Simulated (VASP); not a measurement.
# Te (P3_121) in VASP: notebook

Runs on Te. Level: PBEsol. Tasks: single point.

All numbers are computed with VASP 6.6.1; they aren't measurements. Logs are shortened: lines on timing, memory, paths and dates and some standing lists are left out, and cuts for length are marked.

## (1) The cell of the first run

The structure is trigonal, space group P3_121 (No. 152). The conventional cell has a = 4.438 Å, b = 4.438 Å, c = 5.620 Å, α = 90.00°, β = 90.00°, γ = 120.00°. Within 3.5 Å of Te (site symmetry 2) lie 6 Te at 2.68 to 3.49 Å.

## (2) Single point, PBEsol

File INCAR:

```
ALGO = Normal ; EDIFF = 1E-7
ENCUT = 520 ; GGA = PS
ISIF = 2 ; ISMEAR = 0
LASPH = T ; LCHARG = F
LREAL = F ; LWAVE = F
NBANDS = 16 ; NELM = 60
PREC = Accurate ; SIGMA = 0.1
```

File KPOINTS:

```
k-points
0
Gamma
  6 6 4
```

File POSCAR:

```
Te
1.0
    4.4381312168      0.0000000000      0.0000000000
   -2.2190656084      3.8435343791      0.0000000000
    0.0000000000      0.0000000000      5.6201397287
Te
3
Direct
    0.2486416236      0.0000000000      0.3333333333
    0.0000000000      0.2486416236      0.6666666667
    0.7513583764      0.7513583764      0.0000000000
```

Potentials or basis: VASP PAW PBE potentials, release 64 (Te).

On the command line:

```
cat potpaw_PBE.64/Te/POTCAR > POTCAR
mpirun -np 1 vasp_std > vasp.out
```

OUTCAR:

```text
EDIFF = 1E-7
   ENCUT = 520
   GGA = PS
   ISIF = 2
   ISMEAR = 0
   LASPH = T
   LREAL = F
   NELM = 60
   PREC = Accurate

 ion  position               nearest neighbor table
   1  0.249  0.000  0.333-   3 2.68   2 2.68   3 3.49   3 3.49   2 3.49   2 3.49
   2  0.000  0.249  0.667-   3 2.68   1 2.68   3 3.49   3 3.49   1 3.49   1 3.49
   3  0.751  0.751  0.000-   1 2.68   2 2.68   1 3.49   2 3.49   2 3.49   1 3.49

  LATTYP: Found a hexagonal cell.
 ALAT       =     4.4381312168
 C/A-ratio  =     1.2663302309

  Lattice vectors:

 A1 = (   4.4381312168,   0.0000000000,   0.0000000000)
 A2 = (  -2.2190656084,   3.8435343791,   0.0000000000)
 A3 = (   0.0000000000,   0.0000000000,   5.6201397287)

Analysis of symmetry for initial positions (statically):
=====================================================================
 Subroutine PRICEL returns:
 Original cell was already a primitive cell.

 Routine SETGRP: Setting up the symmetry group for a
 hexagonal supercell.

 Subroutine GETGRP returns: Found  6 space group operations
 (whereof  2 operations were pure point group operations)
 out of a pool of 24 trial point group operations.

The static configuration has the point symmetry C_2 .
 The point group associated with its full space group is D_3 .

Analysis of symmetry for dynamics (positions and initial velocities):
=====================================================================
 Subroutine PRICEL returns:
 Original cell was already a primitive cell.

 Routine SETGRP: Setting up the symmetry group for a
 hexagonal supercell.

 Subroutine GETGRP returns: Found  6 space group operations
 (whereof  2 operations were pure point group operations)
 out of a pool of 24 trial point group operations.

The dynamic configuration has the point symmetry C_2 .
 The point group associated with its full space group is D_3 .

 Subroutine INISYM returns: Found  6 space group operations
 (whereof  2 operations are pure point group operations),
 and found     1 'primitive' translations

----------------------------------------------------------------------------------------

                                     Primitive cell

  volume of cell :      95.8690

  direct lattice vectors                    reciprocal lattice vectors
     4.438131217  0.000000000  0.000000000     0.225320062  0.130088598  0.000000000
    -2.219065608  3.843534379  0.000000000     0.000000000  0.260177197  0.000000000
     0.000000000  0.000000000  5.620139729     0.000000000  0.000000000  0.177931519

  length of vectors
     4.438131217  4.438131217  5.620139729     0.260177197  0.260177197  0.177931519

  position of ions in fractional coordinates (direct lattice)
     0.248641624  0.000000000  0.333333333
     0.000000000  0.248641624  0.666666667
     0.751358376  0.751358376  0.000000000

  ion indices of the primitive-cell ions
   primitive index   ion index
                 1           1
                 2           2
                 3           3

----------------------------------------------------------------------------------------

 KPOINTS: k-points

Automatic generation of k-mesh.
 Grid dimensions read from file:
 generate k-points for:    6    6    4

 Generating k-lattice:

  Cartesian coordinates                     Fractional coordinates (reciprocal lattice)
     0.037553344  0.021681433  0.000000000     0.166666667  0.000000000  0.000000000
     0.000000000  0.043362866  0.000000000     0.000000000  0.166666667  0.000000000
     0.000000000  0.000000000  0.044482880     0.000000000  0.000000000  0.250000000

  Length of vectors
     0.043362866  0.043362866  0.044482880

  Shift w.r.t. Gamma in fractional coordinates (k-lattice)
     0.000000000  0.000000000  0.000000000

 Subroutine IBZKPT returns following result:
 ===========================================

 Found     24 irreducible k-points:

 Following reciprocal coordinates:
            Coordinates               Weight
  0.000000  0.000000  0.000000      1.000000
  0.166667  0.000000  0.000000      6.000000
  0.333333  0.000000  0.000000      6.000000
  0.500000  0.000000  0.000000      3.000000
  0.166667  0.166667  0.000000      6.000000
  0.333333  0.166667  0.000000     12.000000
[... 16 lines left out ...]
  0.333333  0.166667  0.500000     12.000000
  0.333333  0.333333  0.500000      2.000000
   k-points           NKPTS =     24   k-points in BZ     NKDIM =     24   number of bands    NBANDS=     16
   number of dos      NEDOS =    301   number of ions     NIONS =      3
   total plane-waves  NPLWV =  54432
   dimension x,y,z NGX =    36 NGY =   36 NGZ =   42
   dimension x,y,z NGXF=    72 NGYF=   72 NGZF=   84
   ions per type =               3
   NGX,Y,Z   is equivalent  to a cutoff of  13.49, 13.49, 12.42 a.u.
   NGXF,Y,Z  is equivalent  to a cutoff of  26.97, 26.97, 24.85 a.u.
 SYSTEM =  unknown system
   PREC   = accura    normal or accurate (medium, high low for compatibility)
   ISTART =      0    job   : 0-new  1-cont  2-samecut
   ICHARG =      2    charge: 1-file 2-atom 10-const
   ISPIN  =      1    spin polarized calculation?
   LNONCOLLINEAR =      F non collinear calculations
   LSORBIT =      F    spin-orbit coupling
   LASPH  =      T    aspherical Exc in radial PAW
   ENCUT  =  520.0 eV  38.22 Ry    6.18 a.u.   8.25  8.25 10.45*2*pi/ulx,y,z
   NELM   =     60;   NELMIN=  2; NELMDL= -5     # of ELM steps
   EDIFF  = 0.1E-06   stopping-criterion for ELM
   LREAL  =      F    real-space projection
   EDIFFG = 0.1E-05   stopping-criterion for IOM
   NSW    =      0    number of steps for IOM
   IBRION =     -1    ionic relax: 0-MD 1-quasi-New 2-CG
   NFREE  =      0    steps in history (QN), initial steepest desc. (CG)
   ISIF   =      2    stress and relaxation
   ISYM   =      2    0-nonsym 1-usesym 2-fastsym
   POTIM  = 0.5000    time-step for ionic-motion
   TEBEG  =    0.0;   TEEND  =   0.0 temperature during run
   PSTRESS=    0.0 pullay stress
   NELECT =      18.0000    total number of electrons
   NUPDOWN=      -1.0000    fix difference up-down
   EMIN   =  10.00;   EMAX   =-10.00  energy-range for DOS
   EFERMI =   0.00;   METHOD = LEGACY
   ISMEAR =     0;   SIGMA  =   0.10  broadening in eV -4-tet -1-fermi 0-gaus
   EFERMI_NEDOS =   21; number of points for ismear=-14 and -15
   IALGO  =     38    algorithm
   IMIX   =      4    mixing-type and parameters
     AMIX     =   0.40;   BMIX     =  1.00
     AMIX_MAG =   1.60;   BMIX_MAG =  1.00
  volume/ion in A,a.u.               =      31.96       215.65
  Fermi-wavevector in a.u.,A,eV,Ry     =   0.937432  1.771489 11.956504  0.878778
  Thomas-Fermi vector in A             =   2.064542
   LORBIT       =      0    0 simple, 1 ext, 2 COOP (PROOUT), +10 PAW based schemes
   GGA     = PS    functional components
   LHFCALC =     F    Hartree Fock is set to
   AEXX    =    0.0000 exact exchange contribution
   IVDW    =     0    specifies the selected vdW correction
   LEPSILON=     F    determine dielectric tensor
   LRPA    =     F    only Hartree local field effects (RPA)
 non-spin polarized calculation
 Gauss-broadening in eV      SIGMA  =   0.10
  energy-cutoff  :      520.00
  volume of cell :       95.87
 maximum number of plane-waves:      2667
 NGX is ok and might be reduce to    36
   NGX = 17   NGY = 17   NGZ = 21

 number of electron      18.0000000 magnetization

 Free energy of the ion-electron system (eV)
  ---------------------------------------------------
  ext. energy  EPLUGINS =         0.00000000
  ---------------------------------------------------
  free energy    TOTEN  =       -10.19047294 eV

  energy without entropy =      -10.19041757  energy(sigma->0) =      -10.19044525

 E-fermi :   6.8431     XC(G=0):  -9.4303

 val. band max:        6.6429253986   @ k =   0.3333   0.3333   0.5000
 cond. band min:       7.0268822208   @ k =   0.3333   0.3333   0.5000
 fundamental gap:      0.3839568221
 Fermi energy:         6.8430505095

 k-point     1 :       0.0000    0.0000    0.0000
  band No.  band energies     occupation
      1      -7.8614      2.00000
      2      -3.9285      2.00000
      3      -3.9285      2.00000
      4       2.9297      2.00000
      5       3.4262      2.00000
      6       3.4262      2.00000
[... 8 lines left out ...]
     15      12.2268      0.00000
     16      12.9741      0.00000

 k-point     2 :       0.1667    0.0000    0.0000
  band No.  band energies     occupation
      1      -7.6905      2.00000
      2      -4.0069      2.00000
      3      -3.8669      2.00000
      4       1.9568      2.00000
      5       2.7412      2.00000
      6       3.1010      2.00000
[... 8 lines left out ...]
     15      12.5190      0.00000
     16      12.9866      0.00000

 k-point     3 :       0.3333    0.0000    0.0000
  band No.  band energies     occupation
      1      -7.2642      2.00000
      2      -4.3317      2.00000
      3      -3.7320      2.00000
      4       1.2113      2.00000
      5       2.0268      2.00000
      6       2.6767      2.00000
[... 8 lines left out ...]
     15      13.3411      0.00000
     16      14.4235      0.00000

 k-point     4 :       0.5000    0.0000    0.0000
  band No.  band energies     occupation
      1      -6.9735      2.00000
      2      -4.6193      2.00000
      3      -3.6581      2.00000
      4       1.1424      2.00000
      5       1.7531      2.00000
      6       2.7619      2.00000
[... 8 lines left out ...]
     15      15.1288      0.00000
     16      15.1681      0.00000
[... 324 lines left out ...]
 k-point    22 :       0.1667    0.1667    0.5000
  band No.  band energies     occupation
      1      -6.4574      2.00000
      2      -6.3668      2.00000
      3      -2.3802      2.00000
      4       1.2848      2.00000
      5       2.3310      2.00000
      6       2.4470      2.00000
[... 8 lines left out ...]
     15      13.0460      0.00000
     16      13.3843      0.00000

 k-point    23 :       0.3333    0.1667    0.5000
  band No.  band energies     occupation
      1      -6.1880      2.00000
      2      -6.0134      2.00000
      3      -3.0668      2.00000
      4       0.6250      2.00000
      5       1.7144      2.00000
      6       1.8530      2.00000
[... 8 lines left out ...]
     15      13.1836      0.00000
     16      14.0032      0.00000

 k-point    24 :       0.3333    0.3333    0.5000
  band No.  band energies     occupation
      1      -5.9875      2.00000
      2      -5.9875      2.00000
      3      -3.2340      2.00000
      4       0.7709      2.00000
      5       1.1706      2.00000
      6       1.1706      2.00000
[... 8 lines left out ...]
     15      13.0277      0.00000
     16      13.1159      0.00000

------------------------ aborting loop because EDIFF is reached ----------------------------------------

  FORCE on cell =-STRESS in cart. coord.  units (eV):
  Direction    XX          YY          ZZ          XY          YZ          ZX
  --------------------------------------------------------------------------------------
  -------------------------------------------------------------------------------------
  Total        3.2074691      3.2074691      6.2347259      0.0000000     -0.0000000      0.0000000
  in kB       53.6037337     53.6037337    104.1957312      0.0000000     -0.0000000      0.0000000
  external PRESSURE =      70.4677329 kB  Pullay stress =       0.0000000 kB

 VOLUME and BASIS-vectors are now :
 -----------------------------------------------------------------------------
  energy-cutoff  :      520.00
  volume of cell :       95.87
      direct lattice vectors                 reciprocal lattice vectors
     4.438131217  0.000000000  0.000000000     0.225320062  0.130088598  0.000000000
    -2.219065608  3.843534379  0.000000000     0.000000000  0.260177197  0.000000000
     0.000000000  0.000000000  5.620139729     0.000000000  0.000000000  0.177931519

 POSITION                                       TOTAL-FORCE (eV/Angst)
 -----------------------------------------------------------------------------------
      1.10350      0.00000      1.87338         1.599952     -0.000000      0.000000
     -0.55175      0.95566      3.74676        -0.799976      1.385599      0.000000
      1.66731      2.88787      0.00000        -0.799976     -1.385599      0.000000
 -----------------------------------------------------------------------------------
    total drift:                               -0.000000     -0.000000      0.000000

  FREE ENERGIE OF THE ION-ELECTRON SYSTEM (eV)
  ---------------------------------------------------
  free  energy   TOTEN  =       -10.1904729377 eV

  energy  without entropy=      -10.1904175718  energy(sigma->0) =      -10.19044525
```

Wall time 18 s (1 thread of Intel Xeon 6975P-C (Granite Rapids), shared host); peak memory 0.23 GiB.

What came out:

```yaml
Free_energy: -10.1905 eV
Pressure: 7.0 GPa
Largest_force: 1.600 eV/Å
Band_gap_on_the_k_mesh: 0.38 eV, direct
```

Forces on the atoms (eV/Å):
```
Te   1.600  0.000  0.000
Te  -0.800  1.386  0.000
Te  -0.800 -1.386  0.000
```

Stress tensor (GPa, compression positive):
```
 5.36  0.00  0.00
 0.00  5.36  0.00
 0.00  0.00 10.42
```

Caveat: the PAW data sets were made with another functional, which shifts forces and pressure a little; spin-orbit coupling is left out, which moves the levels of the heavy elements.

[end of part 1 of 2]
